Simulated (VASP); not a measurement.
# BO in VASP: notebook, part 2 of 2

VASP 6.6.1.

### 4 Single point, PBE, collinear spin, ferromagnetic start

This run uses another cell than the first one.

Input file INCAR:

```
SYSTEM = BO
PREC = Accurate
ENCUT = 520
EDIFF = 1E-6
ISMEAR = 0
SIGMA = 0.1
LREAL = .FALSE.
LASPH = .TRUE.
NELM = 200
ALGO = Normal
ISIF = 2
LWAVE = .FALSE.
LCHARG = .FALSE.
ISPIN = 2
MAGMOM = 0 1
LORBIT = 11
LDIPOL = .TRUE.
IDIPOL = 3
DIPOL = 0.5 0.5 0.500
GGA = PE
NBANDS = 16
GGA_COMPAT = .FALSE.
NELMDL = -8
```

Input file KPOINTS:

```
regular mesh
0
G
  6 6 1
  0 0 0
```

Input file POSCAR:

```
BO
1.0
    3.4660870000      0.0000000000      0.0000000000
    0.0000000000      3.4660870000      0.0000000000
    0.0000000000      0.0000000000     14.0000000000
B O
1 1
Direct
    0.0000000000      0.0000000000      0.5000000000
    0.5000000000      0.5000000000      0.5000000000
```

Potentials or basis: VASP PAW PBE potentials, release 64 (B, O).

The run is started by

```sh
$ cat potpaw_PBE.64/B/POTCAR potpaw_PBE.64/O/POTCAR > POTCAR
$ mpirun -np 1 vasp_std > vasp.out
```

OUTCAR:

```text
SYSTEM = BO
   PREC = Accurate
   ENCUT = 520
   EDIFF = 1E-6
   ISMEAR = 0
   LREAL = .FALSE.
   LASPH = .TRUE.
   NELM = 200
   ISIF = 2
   ISPIN = 2
   LORBIT = 11
   GGA = PE
   NELMDL = -8

 ion  position               nearest neighbor table
   1  0.000  0.000  0.500-
   2  0.500  0.500  0.500-

  LATTYP: Found a simple tetragonal cell.
 ALAT       =     3.4660870000
 C/A-ratio  =     4.0391369288

  Lattice vectors:

 A1 = (   3.4660870000,   0.0000000000,   0.0000000000)
 A2 = (   0.0000000000,   3.4660870000,   0.0000000000)
 A3 = (   0.0000000000,   0.0000000000,  14.0000000000)

Analysis of symmetry for initial positions (statically):
=====================================================================
 Subroutine PRICEL returns:
 Original cell was already a primitive cell.

 Routine SETGRP: Setting up the symmetry group for a
 simple tetragonal supercell.

 Subroutine GETGRP returns: Found 16 space group operations
 (whereof 16 operations were pure point group operations)
 out of a pool of 16 trial point group operations.

The static configuration has the point symmetry D_4h.

Analysis of symmetry for dynamics (positions and initial velocities):
=====================================================================
 Subroutine PRICEL returns:
 Original cell was already a primitive cell.

 Routine SETGRP: Setting up the symmetry group for a
 simple tetragonal supercell.

 Subroutine GETGRP returns: Found 16 space group operations
 (whereof 16 operations were pure point group operations)
 out of a pool of 16 trial point group operations.

The dynamic configuration has the point symmetry D_4h.

Analysis of structural, dynamic, and magnetic symmetry:
=====================================================================
 Subroutine PRICEL returns:
 Original cell was already a primitive cell.

 Routine SETGRP: Setting up the symmetry group for a
 simple tetragonal supercell.

 Subroutine GETGRP returns: Found 16 space group operations
 (whereof 16 operations were pure point group operations)
 out of a pool of 16 trial point group operations.

[... 148 lines left out ...]

 k-point     1 :       0.0000    0.0000    0.0000
  band No.  band energies     occupation
      1     -21.3222      1.00000
      2      -9.2626      1.00000
      3      -6.9401      1.00000
      4      -6.9401      1.00000
      5      -6.6888      1.00000
      6      -2.9802      0.00000
[... 166 lines left out ...]
      2      -8.7241      1.00000
      3      -8.2955      1.00000
      4      -8.2955      1.00000
      5      -5.8091      0.99972
      6      -2.9936      0.00000
[... 8 lines left out ...]
     15       7.0215      0.00000
     16       7.2879      0.00000
 Fermi energy:        -5.5650314039

 spin component 2

 k-point     1 :       0.0000    0.0000    0.0000
  band No.  band energies     occupation
      1     -21.3222      1.00000
      2      -9.2626      1.00000
      3      -6.9400      1.00000
      4      -6.9400      1.00000
      5      -6.6888      1.00000
      6      -2.9801      0.00000
[... 167 lines left out ...]
      3      -8.2955      1.00000
      4      -8.2955      1.00000
      5      -5.8091      0.99972
      6      -2.9935      0.00000
[... 8 lines left out ...]
     15       7.0251      0.00000
     16       7.9245      0.00000

------------------------ aborting loop because EDIFF is reached ----------------------------------------

 vacuum level on the upper side and lower side of the slab       (xc-potential included)         0.001         0.001

  FORCE on cell =-STRESS in cart. coord.  units (eV):
  Direction    XX          YY          ZZ          XY          YZ          ZX
  --------------------------------------------------------------------------------------
  -------------------------------------------------------------------------------------
  Total       -7.8264430     -7.8264430     -0.0252163      0.0000000     -0.0000000     -0.0000000
  in kB      -74.5535028    -74.5535028     -0.2402063      0.0000000     -0.0000000     -0.0000000
  external PRESSURE =     -49.7824040 kB  Pullay stress =       0.0000000 kB

 VOLUME and BASIS-vectors are now :
 -----------------------------------------------------------------------------
  energy-cutoff  :      520.00
  volume of cell :      168.19
      direct lattice vectors                 reciprocal lattice vectors
     3.466087000  0.000000000  0.000000000     0.288509781  0.000000000  0.000000000
     0.000000000  3.466087000  0.000000000     0.000000000  0.288509781  0.000000000
     0.000000000  0.000000000 14.000000000     0.000000000  0.000000000  0.071428571

 POSITION                                       TOTAL-FORCE (eV/Angst)
 -----------------------------------------------------------------------------------
      0.00000      0.00000      7.00000         0.000000      0.000000      0.000000
      1.73304      1.73304      7.00000         0.000000      0.000000      0.000000
 -----------------------------------------------------------------------------------
    total drift:                                0.000000      0.000000      0.000000

  FREE ENERGIE OF THE ION-ELECTRON SYSTEM (eV)
  ---------------------------------------------------
  free  energy   TOTEN  =        -6.4312557401 eV

  energy  without entropy=       -6.4271572800  energy(sigma->0) =       -6.42920651

 vacuum level on the upper side and lower side of the slab         1.044         1.044

 total charge

# of ion       s       p       d       tot
------------------------------------------
    1        0.883   0.277   0.000   1.160
    2        1.605   3.061   0.000   4.666
--------------------------------------------------
tot          2.488   3.338   0.000   5.826

 magnetization (x)

# of ion       s       p       d       tot
------------------------------------------
    1        0.000  -0.000   0.000   0.000
    2       -0.000   0.000   0.000   0.000
--------------------------------------------------
tot          0.000   0.000   0.000   0.000
```

OSZICAR:

```text
N       E                     dE             d eps       ncg     rms          rms(c)
DAV:   1     0.570284932496E+02    0.57028E+02   -0.29190E+03   640   0.390E+02
DAV:   2     0.453143599646E+00   -0.56575E+02   -0.50659E+02   976   0.866E+01
[... 20 lines left out ...]
DAV:  23    -0.643122442925E+01   -0.32299E-04   -0.14851E-06   688   0.514E-03    0.213E-03
DAV:  24    -0.643123930870E+01   -0.14879E-04   -0.52764E-07   680   0.280E-03    0.164E-03
DAV:  25    -0.643125028877E+01   -0.10980E-04   -0.53385E-07   656   0.247E-03    0.465E-04
DAV:  26    -0.643125385404E+01   -0.35653E-05   -0.11719E-07   576   0.130E-03    0.288E-04
DAV:  27    -0.643125521520E+01   -0.13612E-05   -0.23384E-08   560   0.727E-04    0.235E-04
DAV:  28    -0.643125574007E+01   -0.52486E-06   -0.35831E-08   560   0.715E-04
   1 F= -.64312557E+01 E0= -.64292065E+01  d E =-.409846E-02  mag=     0.0000
```

stdout:

```text
POSCAR found type information on POSCAR B O
 POSCAR found :  2 types and       2 ions
 scaLAPACK will be used
 LDA part: xc-table for (Slater+PW92), standard interpolation
 POSCAR, INCAR and KPOINTS ok, starting setup
 FFT: planning ... GRIDC
 FFT: planning ... GRID_SOFT
 FFT: planning ... GRID
 WAVECAR not read
 entering main loop
```

It took 2 min on 1 thread of Intel Xeon 8481C, shared host; peak memory 0.33 GiB.

Results:

```
Free energy                                           : -6.4313 eV
Net moment                                            : 0.00 μB per cell
Valence electrons inside the program's atomic spheres : B 1.16; O 4.67
```

Levels at points of the mesh, in eV from the Fermi level:
Spin up:
```
           k point  band 2  band 3  band 4  band 5  band 6  band 7  band 8  band 9
(0.00, 0.00, 0.00)   -3.70   -1.38   -1.38   -1.12    2.58    4.81    4.81    6.15
(0.50, 0.00, 0.00)   -5.09   -0.74   -0.43    0.99    2.03    2.05    3.50    9.21
(0.50, 0.50, 0.00)   -3.16   -2.73   -2.73   -0.24    2.57    4.69    4.69   10.83
```
Spin down:
```
           k point  band 2  band 3  band 4  band 5  band 6  band 7  band 8  band 9
(0.00, 0.00, 0.00)   -3.70   -1.37   -1.37   -1.12    2.58    4.81    4.81    6.15
(0.50, 0.00, 0.00)   -5.09   -0.74   -0.43    0.99    2.03    2.05    3.50    9.22
(0.50, 0.50, 0.00)   -3.16   -2.73   -2.73   -0.24    2.57    4.69    4.69   10.83
```

### 5 The runs side by side

| spin | cell | k mesh | gap on the mesh (eV) |
| --- | --- | --- | --- |
| off | a = 2.368, b = 2.368, c = 23.800 Å, 2 atoms | 24 × 24 × 1 | none |
| off | a = 2.368, b = 2.368, c = 23.800 Å, 2 atoms | 6 × 6 × 1 | none |
| collinear, ferromagnetic start | a = 3.466, b = 3.466, c = 14.000 Å, 2 atoms | 6 × 6 × 1 | none |

Alike in all rows: task single point; level PBE; potentials or basis VASP PAW PBE potentials, release 64 (B, O); cutoff (eV) 520; smearing gaussian 0.1 eV.

Caveats: some runs use coarse meshes; an odd number of electrons without spin polarisation forces a metal (at least some runs); a magnetic or distorted state may lie lower (at least some runs).

Absolute energies hang on the potentials; compare differences alone.
